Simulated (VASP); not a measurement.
Set up this calculation in VASP 6.6.1, as the native input.

```
Task                               : single point
Functional                         : HSE06
Potentials or basis                : VASP PAW PBE potentials, release 64 (Ga_d, O)
Cutoff                             : 520 eV
k mesh                             : 4 × 4 × 2
Occupations                        : gaussian, width 0.01 eV
Spin                               : no spin polarisation
Dipole correction                  : no
Grid for exact exchange (PRECFOCK) : Fast
Further INCAR settings             : ALGO = Normal; EDIFF = 1e-06; NBANDS = 55
Share of exact exchange            : 0.25
Screening parameter                : 0.2079 1/Å
```

Crystal: Ga2O3.

```
Ga O
1.0
     6.10700   -1.51855    0.00000
     6.10700    1.51855    0.00000
    -1.38599    0.00000    5.63001
Ga O
4 6
Cartesian
  0.0041 0.0000 4.4736
  10.8240 0.0000 1.1564
  7.6096 0.0000 1.7679
  3.2184 0.0000 3.8621
  1.8570 0.0000 0.6182
  8.9710 0.0000 5.0118
  1.3361 0.0000 3.1708
  9.4919 0.0000 2.4592
  5.7013 0.0000 1.4447
  5.1267 0.0000 4.1853
```

The input as run:

POSCAR

```
Ga2O3
1.0
    6.1070000000     -1.5185500000      0.0000000000
    6.1070000000      1.5185500000      0.0000000000
   -1.3859888959      0.0000000000      5.6300087380
Ga O
4 6
Direct
    0.0905000000      0.0905000000      0.7946000000
    0.9095000000      0.9095000000      0.2054000000
    0.6586600000      0.6586600000      0.3140200000
    0.3413400000      0.3413400000      0.6859800000
    0.1645000000      0.1645000000      0.1098000000
    0.8355000000      0.8355000000      0.8902000000
    0.1733000000      0.1733000000      0.5632000000
    0.8267000000      0.8267000000      0.4368000000
    0.4959000000      0.4959000000      0.2566000000
    0.5041000000      0.5041000000      0.7434000000
```

INCAR.step1

```
SYSTEM = Ga2O3
ALGO = Normal ; EDIFF = 1E-5
ENCUT = 520 ; GGA = PE
ISIF = 2 ; ISMEAR = 0
KPAR = 4 ; LASPH = .TRUE.
LCHARG = .FALSE. ; LREAL = .FALSE.
LWAVE = .TRUE. ; NBANDS = 55
NELM = 60 ; PREC = Accurate
SIGMA = 0.01
```

INCAR.step2

```
SYSTEM = Ga2O3
ALGO = Normal ; EDIFF = 1E-6
ENCUT = 520 ; GGA = PE
HFSCREEN = 0.2079 ; ISIF = 2
ISMEAR = 0 ; ISTART = 1
KPAR = 4 ; LASPH = .TRUE.
LCHARG = .FALSE. ; LHFCALC = .TRUE.
LREAL = .FALSE. ; LWAVE = .FALSE.
NBANDS = 55 ; NELM = 60
PREC = Accurate ; PRECFOCK = Fast
SIGMA = 0.01
```

KPOINTS

```
k-points
0
G
  4 4 2
  0 0 0
```

Potentials or basis: VASP PAW PBE potentials, release 64 (Ga_d, O).

The run is started by

```console
$ cat potpaw_PBE.64/Ga_d/POTCAR potpaw_PBE.64/O/POTCAR > POTCAR
$ cp INCAR.step1 INCAR
$ mpirun -np 4 vasp_std > vasp.out
$ cp INCAR.step2 INCAR
$ mpirun -np 4 vasp_std > vasp.out
```

It gave:

```json
{
 "Pressure": "2.0 GPa",
 "Largest force": "0.168 eV/Å",
 "Band gap on the k mesh": "4.26 eV (least direct gap 4.27 eV)"
}
```

Caveat: the k points lie up to 0.56 Å⁻¹ apart; the PAW data sets were made with another functional, which shifts forces and pressure a little.

It took 110 min on 4 MPI ranks on Intel(R) Xeon(R) Platinum 8259CL CPU @ 2.50GHz (Skylake/Cascade Lake) (shared host), peak memory 0.5 GiB a rank.
